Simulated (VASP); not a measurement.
# In2GaAs3 (P6_3mc) in VASP: single point with PBE

Aim: the single point of In2GaAs3 with PBE.

All numbers are computed with VASP 6.6.1; they aren't measurements. Logs are shortened: lines on timing, memory, paths and dates and some standing lists are left out, and cuts for length are marked.

**1. The cell of the first run**

Symmetry: P6_3mc, No. 186, hexagonal system. Conventional cell: a = 4.261 Å, b = 4.261 Å, c = 21.093 Å, α = 90.00°, β = 90.00°, γ = 120.00°. Within 3.5 Å of In (site symmetry 3m) lie 4 As at 2.64 to 2.67 Å. Within 3.5 Å of In (site symmetry 3m) lie 4 As at 2.64 to 2.69 Å. Within 3.3 Å of Ga (site symmetry 3m) lie 4 As at 2.50 to 2.58 Å. Within 3.4 Å of As (site symmetry 3m) lie 3 Ga at 2.58 Å and 1 In at 2.69 Å. Within 3.5 Å of As (site symmetry 3m) lie 4 In at 2.64 to 2.67 Å. As (site symmetry 3m) has 1 Ga at 2.50 Å and 3 In at 2.64 Å within 3.3 Å.

**2. Single point, PBE**

INCAR

```
SYSTEM = In2GaAs3
PREC = Accurate ; ENCUT = 520
EDIFF = 1E-7 ; ISMEAR = 0
SIGMA = 0.1 ; LREAL = .FALSE.
LASPH = .TRUE. ; NELM = 60
ALGO = Normal ; ISIF = 2
LWAVE = .FALSE. ; LCHARG = .TRUE.
GGA = PE ; LELF = .TRUE.
LVHAR = .TRUE. ; NBANDS = 66
```

KPOINTS

```
regular mesh
0
G
  6 6 1
  0 0 0
```

POSCAR

```
In2GaAs3
1.0
    4.2612654000      0.0000000000      0.0000000000
   -2.1306327000      3.6903640000      0.0000000000
    0.0000000000      0.0000000000     21.0933186000
In Ga As
4 2 6
Direct
    0.3333333000      0.6666667000      0.3307960000
    0.3333333000      0.6666667000      0.0030330000
    0.6666667000      0.3333333000      0.5030330000
    0.6666667000      0.3333333000      0.8307960000
    0.3333333000      0.6666667000      0.6668480000
    0.6666667000      0.3333333000      0.1668480000
    0.3333333000      0.6666667000      0.1304530000
    0.3333333000      0.6666667000      0.4574740000
    0.3333333000      0.6666667000      0.7853970000
    0.6666667000      0.3333333000      0.2853970000
    0.6666667000      0.3333333000      0.6304530000
    0.6666667000      0.3333333000      0.9574740000
```

Potentials or basis: VASP PAW PBE potentials, release 64 (In_d, Ga_d, As).

The run is started by

```console
$ cat potpaw_PBE.64/In_d/POTCAR potpaw_PBE.64/Ga_d/POTCAR potpaw_PBE.64/As/POTCAR > POTCAR
$ mpirun -np 1 vasp_std > vasp.out
```

OUTCAR:

```text
SYSTEM = In2GaAs3
   PREC = Accurate
   ENCUT = 520
   EDIFF = 1E-7
   ISMEAR = 0
   LREAL = .FALSE.
   LASPH = .TRUE.
   NELM = 60
   ISIF = 2
   GGA = PE

 ion  position               nearest neighbor table
   1  0.333  0.667  0.331-  10 2.64  10 2.64  10 2.64   8 2.67
   2  0.333  0.667  0.003-  12 2.64  12 2.64  12 2.64   7 2.69
   3  0.667  0.333  0.503-   8 2.64   8 2.64   8 2.64  11 2.69
   4  0.667  0.333  0.831-   9 2.64   9 2.64   9 2.64  12 2.67
   5  0.333  0.667  0.667-   9 2.50  11 2.58  11 2.58  11 2.58
   6  0.667  0.333  0.167-  10 2.50   7 2.58   7 2.58   7 2.58
   7  0.333  0.667  0.130-   6 2.58   6 2.58   6 2.58   2 2.69
   8  0.333  0.667  0.457-   3 2.64   3 2.64   3 2.64   1 2.67
   9  0.333  0.667  0.785-   5 2.50   4 2.64   4 2.64   4 2.64
  10  0.667  0.333  0.285-   6 2.50   1 2.64   1 2.64   1 2.64
  11  0.667  0.333  0.630-   5 2.58   5 2.58   5 2.58   3 2.69
  12  0.667  0.333  0.957-   2 2.64   2 2.64   2 2.64   4 2.67

  LATTYP: Found a hexagonal cell.
 ALAT       =     4.2612654000
 C/A-ratio  =     4.9500128765

  Lattice vectors:

 A1 = (   4.2612654000,   0.0000000000,   0.0000000000)
 A2 = (  -2.1306327000,   3.6903640000,   0.0000000000)
 A3 = (   0.0000000000,   0.0000000000,  21.0933186000)

Analysis of symmetry for initial positions (statically):
=====================================================================
 Subroutine PRICEL returns:
 Original cell was already a primitive cell.

 Routine SETGRP: Setting up the symmetry group for a
 hexagonal supercell.

 Subroutine GETGRP returns: Found 12 space group operations
 (whereof  6 operations were pure point group operations)
 out of a pool of 24 trial point group operations.

The static configuration has the point symmetry C_3v.
 The point group associated with its full space group is C_6v.

Analysis of symmetry for dynamics (positions and initial velocities):
=====================================================================
 Subroutine PRICEL returns:
 Original cell was already a primitive cell.

 Routine SETGRP: Setting up the symmetry group for a
 hexagonal supercell.

 Subroutine GETGRP returns: Found 12 space group operations
 (whereof  6 operations were pure point group operations)
 out of a pool of 24 trial point group operations.

The dynamic configuration has the point symmetry C_3v.
 The point group associated with its full space group is C_6v.

 Subroutine INISYM returns: Found 12 space group operations
 (whereof  6 operations are pure point group operations),
 and found     1 'primitive' translations

----------------------------------------------------------------------------------------

                                     Primitive cell

  volume of cell :     331.7055

  direct lattice vectors                    reciprocal lattice vectors
     4.261265400  0.000000000  0.000000000     0.234672077  0.135487990  0.000000000
    -2.130632700  3.690364000  0.000000000     0.000000000  0.270975980  0.000000000
     0.000000000  0.000000000 21.093318600     0.000000000  0.000000000  0.047408377

  length of vectors
     4.261265400  4.261265323 21.093318600     0.270975975  0.270975980  0.047408377

  position of ions in fractional coordinates (direct lattice)
     0.333333300  0.666666700  0.330796000
     0.333333300  0.666666700  0.003033000
     0.666666700  0.333333300  0.503033000
     0.666666700  0.333333300  0.830796000
     0.333333300  0.666666700  0.666848000
     0.666666700  0.333333300  0.166848000
     0.333333300  0.666666700  0.130453000
     0.333333300  0.666666700  0.457474000
     0.333333300  0.666666700  0.785397000
     0.666666700  0.333333300  0.285397000
     0.666666700  0.333333300  0.630453000
     0.666666700  0.333333300  0.957474000

  ion indices of the primitive-cell ions
   primitive index   ion index
                 1           1
                 2           2
                 3           3
                 4           4
                 5           5
                 6           6
                 7           7
                 8           8
                 9           9
                10          10
                11          11
                12          12

----------------------------------------------------------------------------------------

 KPOINTS: regular mesh

Automatic generation of k-mesh.
 Grid dimensions read from file:
 generate k-points for:    6    6    1

 Generating k-lattice:

  Cartesian coordinates                     Fractional coordinates (reciprocal lattice)
     0.039112013  0.022581332  0.000000000     0.166666667 -0.000000000  0.000000000
     0.000000000  0.045162663  0.000000000     0.000000000  0.166666667  0.000000000
     0.000000000  0.000000000  0.047408377     0.000000000  0.000000000  1.000000000

  Length of vectors
     0.045162662  0.045162663  0.047408377

  Shift w.r.t. Gamma in fractional coordinates (k-lattice)
     0.000000000  0.000000000  0.000000000

 Subroutine IBZKPT returns following result:
 ===========================================

 Found      7 irreducible k-points:

 Following reciprocal coordinates:
            Coordinates               Weight
  0.000000  0.000000  0.000000      1.000000
  0.166667  0.000000  0.000000      6.000000
  0.333333  0.000000  0.000000      6.000000
  0.500000 -0.000000  0.000000      3.000000
  0.166667  0.166667  0.000000      6.000000
  0.333333  0.166667  0.000000     12.000000
  0.333333  0.333333  0.000000      2.000000
   k-points           NKPTS =      7   k-points in BZ     NKDIM =      7   number of bands    NBANDS=     66
   number of dos      NEDOS =    301   number of ions     NIONS =     12
   total plane-waves  NPLWV = 163840
   dimension x,y,z NGX =    32 NGY =   32 NGZ =  160
   dimension x,y,z NGXF=    64 NGYF=   64 NGZF=  320
   ions per type =               4   2   6
   NGX,Y,Z   is equivalent  to a cutoff of  12.48, 12.48, 12.61 a.u.
   NGXF,Y,Z  is equivalent  to a cutoff of  24.97, 24.97, 25.22 a.u.
 SYSTEM =  In2GaAs3
   PREC   = accura    normal or accurate (medium, high low for compatibility)
   ISTART =      0    job   : 0-new  1-cont  2-samecut
   ICHARG =      2    charge: 1-file 2-atom 10-const
   ISPIN  =      1    spin polarized calculation?
   LNONCOLLINEAR =      F non collinear calculations
   LSORBIT =      F    spin-orbit coupling
   LASPH  =      T    aspherical Exc in radial PAW
   ENCUT  =  520.0 eV  38.22 Ry    6.18 a.u.   7.92  7.92 39.22*2*pi/ulx,y,z
   NELM   =     60;   NELMIN=  2; NELMDL= -5     # of ELM steps
   EDIFF  = 0.1E-06   stopping-criterion for ELM
   LREAL  =      F    real-space projection
   EDIFFG = 0.1E-05   stopping-criterion for IOM
   NSW    =      0    number of steps for IOM
   IBRION =     -1    ionic relax: 0-MD 1-quasi-New 2-CG
   NFREE  =      0    steps in history (QN), initial steepest desc. (CG)
   ISIF   =      2    stress and relaxation
   ISYM   =      2    0-nonsym 1-usesym 2-fastsym
   POTIM  = 0.5000    time-step for ionic-motion
   TEBEG  =    0.0;   TEEND  =   0.0 temperature during run
   PSTRESS=    0.0 pullay stress
   NELECT =     108.0000    total number of electrons
   NUPDOWN=      -1.0000    fix difference up-down
   EMIN   =  10.00;   EMAX   =-10.00  energy-range for DOS
   EFERMI =   0.00;   METHOD = LEGACY
   ISMEAR =     0;   SIGMA  =   0.10  broadening in eV -4-tet -1-fermi 0-gaus
   EFERMI_NEDOS =   21; number of points for ismear=-14 and -15
   IALGO  =     38    algorithm
   IMIX   =      4    mixing-type and parameters
     AMIX     =   0.40;   BMIX     =  1.00
     AMIX_MAG =   1.60;   BMIX_MAG =  1.00
  volume/ion in A,a.u.               =      27.64       186.54
  Fermi-wavevector in a.u.,A,eV,Ry     =   1.126242  2.128289 17.257926  1.268422
  Thomas-Fermi vector in A             =   2.262923
   LORBIT       =      0    0 simple, 1 ext, 2 COOP (PROOUT), +10 PAW based schemes
   GGA     = PE    functional components
   LHFCALC =     F    Hartree Fock is set to
   AEXX    =    0.0000 exact exchange contribution
   IVDW    =     0    specifies the selected vdW correction
   LEPSILON=     F    determine dielectric tensor
   LRPA    =     F    only Hartree local field effects (RPA)
 non-spin polarized calculation
 Gauss-broadening in eV      SIGMA  =   0.10
  energy-cutoff  :      520.00
  volume of cell :      331.71
 maximum number of plane-waves:      8976
 NGX is ok and might be reduce to    32
   NGX = 15   NGY = 15   NGZ = 79

 number of electron     108.0000052 magnetization

 Free energy of the ion-electron system (eV)
  ---------------------------------------------------
  ext. energy  EPLUGINS =         0.00000000
  ---------------------------------------------------
  free energy    TOTEN  =       -46.94226312 eV

  energy without entropy =      -46.93909377  energy(sigma->0) =      -46.94067844

 E-fermi :   3.8611     XC(G=0):  -8.9600

 val. band max:        3.8609118301   @ k =   0.0000   0.0000   0.0000
 cond. band min:       4.0950334534   @ k =   0.0000   0.0000   0.0000
 fundamental gap:      0.2341216233
 Fermi energy:         3.8610507902

 k-point     1 :       0.0000    0.0000    0.0000
  band No.  band energies     occupation
      1     -11.0452      2.00000
      2     -11.0451      2.00000
      3     -11.0016      2.00000
      4     -11.0016      2.00000
      5     -11.0016      2.00000
      6     -11.0016      2.00000
[... 58 lines left out ...]
     65       7.5725      0.00000
     66       7.7438      0.00000

 k-point     2 :       0.1667    0.0000    0.0000
  band No.  band energies     occupation
      1     -11.0447      2.00000
      2     -11.0446      2.00000
      3     -11.0074      2.00000
      4     -11.0074      2.00000
      5     -10.9977      2.00000
      6     -10.9977      2.00000
[... 403 lines left out ...]
     65       9.0047      0.00000
     66       9.3402      0.00000

------------------------ aborting loop because EDIFF is reached ----------------------------------------

  FORCE on cell =-STRESS in cart. coord.  units (eV):
  Direction    XX          YY          ZZ          XY          YZ          ZX
  --------------------------------------------------------------------------------------
  -------------------------------------------------------------------------------------
  Total        0.3510224      0.3510224      0.2454723      0.0000000     -0.0000000     -0.0000000
  in kB        1.6954800      1.6954799      1.1856605      0.0000000     -0.0000000     -0.0000000
  external PRESSURE =       1.5255402 kB  Pullay stress =       0.0000000 kB

 VOLUME and BASIS-vectors are now :
 -----------------------------------------------------------------------------
  energy-cutoff  :      520.00
  volume of cell :      331.71
      direct lattice vectors                 reciprocal lattice vectors
     4.261265400  0.000000000  0.000000000     0.234672077  0.135487990  0.000000000
    -2.130632700  3.690364000  0.000000000     0.000000000  0.270975980  0.000000000
     0.000000000  0.000000000 21.093318600     0.000000000  0.000000000  0.047408377

 POSITION                                       TOTAL-FORCE (eV/Angst)
 -----------------------------------------------------------------------------------
     -0.00000      2.46024      6.97759        -0.000000      0.000000      0.022356
     -0.00000      2.46024      0.06398        -0.000000     -0.000000      0.034369
      2.13063      1.23012     10.61064         0.000000     -0.000000      0.034369
      2.13063      1.23012     17.52424         0.000000     -0.000000      0.022356
     -0.00000      2.46024     14.06604        -0.000000      0.000000     -0.023751
      2.13063      1.23012      3.51938         0.000000     -0.000000     -0.023751
     -0.00000      2.46024      2.75169         0.000000     -0.000000     -0.003325
     -0.00000      2.46024      9.64964        -0.000000     -0.000000     -0.025124
     -0.00000      2.46024     16.56663        -0.000000     -0.000000     -0.004525
      2.13063      1.23012      6.01997         0.000000     -0.000000     -0.004525
      2.13063      1.23012     13.29835         0.000000     -0.000000     -0.003325
      2.13063      1.23012     20.19630         0.000000     -0.000000     -0.025124
 -----------------------------------------------------------------------------------
    total drift:                                0.000056     -0.000033      0.002057

  FREE ENERGIE OF THE ION-ELECTRON SYSTEM (eV)
  ---------------------------------------------------
  free  energy   TOTEN  =       -46.9422631209 eV

  energy  without entropy=      -46.9390937657  energy(sigma->0) =      -46.94067844
```

Wall time 4.4 min (1 thread of AMD EPYC 7R13 (Zen 3), shared host); peak memory 0.45 GiB.

What came out:

* Free energy: -46.9423 eV
* Pressure: 0.2 GPa
* Largest force: 0.034 eV/Å
* Band gap on the k mesh: zero (filled and empty bands touch)

Forces in eV/Å, atoms in the order of the input:
```
In   0.000  0.000  0.022
In   0.000  0.000  0.034
In   0.000  0.000  0.034
In   0.000  0.000  0.022
Ga   0.000  0.000 -0.024
Ga   0.000  0.000 -0.024
As   0.000  0.000 -0.003
As   0.000  0.000 -0.025
As   0.000  0.000 -0.005
As   0.000  0.000 -0.005
As   0.000  0.000 -0.003
As   0.000  0.000 -0.025
```

Caveat: spin-orbit coupling is left out, which moves the levels of the heavy elements.
